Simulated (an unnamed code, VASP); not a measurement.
## One calculation of W12CO, two programs

The input INCAR:

```
ALGO     = Normal         # electronic algorithm
DIPOL    = 0.5 0.5 0.305
EDIFF    = 1E-6           # SCF threshold, eV
ENCUT    = 520            # plane-wave cutoff, eV
GGA      = PE             # functional
IDIPOL   = 3            
ISIF     = 2              # what is computed and relaxed
ISMEAR   = 0              # smearing method
IVDW     = 12             # dispersion correction
LASPH    = T              # aspherical terms in the spheres
LCHARG   = F              # write CHGCAR
LDIPOL   = T            
LREAL    = F              # projectors in reciprocal space
LWAVE    = F              # write WAVECAR
NBANDS   = 102            # bands
NELM     = 60             # most SCF steps
PREC     = Accurate       # precision mode
SIGMA    = 0.1            # smearing width, eV
```

The input KPOINTS:

```
k-points
0
Gamma
  5 5 1
```

The input POSCAR:

```
W12CO
1.0
    5.4724694858      0.0000000000      0.0000000000
   -1.8241564953      5.1594937110      0.0000000000
    0.0000000000      0.0000000000     23.4132206217
W O C
12 1 1
Direct
    0.2500000000      0.2500000000      0.1708436470
    0.2500000000      0.7500000000      0.1708436470
    0.7500000000      0.2500000000      0.1708436470
    0.7500000000      0.7500000000      0.1708436470
    0.0000000000      0.0000000000      0.2640140555
    0.0000000000      0.5000000000      0.2640140555
    0.5000000000      0.0000000000      0.2640140555
    0.5000000000      0.5000000000      0.2640140555
    0.2500000000      0.2500000000      0.3572007780
    0.2500000000      0.7500000000      0.3572007780
    0.7500000000      0.2500000000      0.3572007780
    0.7500000000      0.7500000000      0.3572007780
    0.3333333333      0.3333333333      0.5237733339
    0.3333333333      0.3333333333      0.5728908824
```

Input for the unnamed code:

```yaml
crystal:
  lattice:
    - [5.4724694858, 0.0, 0.0]
    - [-1.8241564953, 5.159493711, 0.0]
    - [0.0, 0.0, 23.4132206217]
  atoms:
    - { symbol: W, position: [0.25, 0.25, 0.170843647] }
    - { symbol: W, position: [0.25, 0.75, 0.170843647] }
    - { symbol: W, position: [0.75, 0.25, 0.170843647] }
    - { symbol: W, position: [0.75, 0.75, 0.170843647] }
    - { symbol: W, position: [0.0, 0.0, 0.2640140555] }
    - { symbol: W, position: [0.0, 0.5, 0.2640140555] }
    - { symbol: W, position: [0.5, 0.0, 0.2640140555] }
    - { symbol: W, position: [0.5, 0.5, 0.2640140555] }
    - { symbol: W, position: [0.25, 0.25, 0.357200778] }
    - { symbol: W, position: [0.25, 0.75, 0.357200778] }
    - { symbol: W, position: [0.75, 0.25, 0.357200778] }
    - { symbol: W, position: [0.75, 0.75, 0.357200778] }
    - { symbol: O, position: [0.3333333333, 0.3333333333, 0.5237733339] }
    - { symbol: C, position: [0.3333333333, 0.3333333333, 0.5728908824] }
basis:
  ecutwfc: 420
kpoints:
  mp_grid: { grid: [5, 5, 1] }
hamiltonian:
  xc: pbe
  pseudopotentials: { kind: paw, paw: { folder: soft_1 } }
  dispersion: d3bj
scf:
  occupations: { method: gaussian, width: 0.1 }
output:
  forces: true
  eigenvalues: true
efield:
  axis: 3
  dipole_correction: true
  ramp_width: 0.04
```

Alike in both runs: task single point; functional PBE; dispersion D3(BJ); k mesh 5 × 5 × 1; occupations gaussian, width 0.1 eV; no spin polarisation.

```csv
,VASP,unnamed code
version,VASP 6.6.1,unnamed code
potentials or method,"VASP PAW PBE potentials, release 64 (W_sv, O, C)","scalar-relativistic, plane waves, PAW"
plane-wave cutoff (eV),520,420
valence electrons in the cell,178,178
```

|  | VASP | unnamed code | unnamed code less VASP |
| --- | --- | --- | --- |
| gap on the k mesh at the Fermi level (eV) | none | none | - |
| rms of the force components (eV/Å) | 0.157 | 0.334 | +0.1771 |

Atom by atom the forces differ by 0.178 eV/Å (rms over components). A gap of «none» marks a metal or a gap that the smearing closes. One of these differences is far larger than is usual between the two programs; its cause wasn't traced.

Spin-orbit coupling is off throughout. Noted on VASP's run: the standard files for N, O and F lose accuracy on very short bonds.

Time and hardware:

|  | unnamed code | VASP |
| --- | --- | --- |
| wall time | 8.6 s | not given |
| run on | 4 threads | 1 core |
| processor | Intel Xeon 6975P-C (Granite Rapids) | Intel Xeon 8259CL |
| launch command | `dft run input.yaml --threads 4 --pin off --max-ram 12288MiB --backend cpu --events-out ev --progress --plain --runs-dir out` | `mpirun -np 1 vasp_std > vasp.out` |

Each time is that of a single run on a shared host, so it is rough. A time includes anything else that the run computed. The unnamed code was a development build.
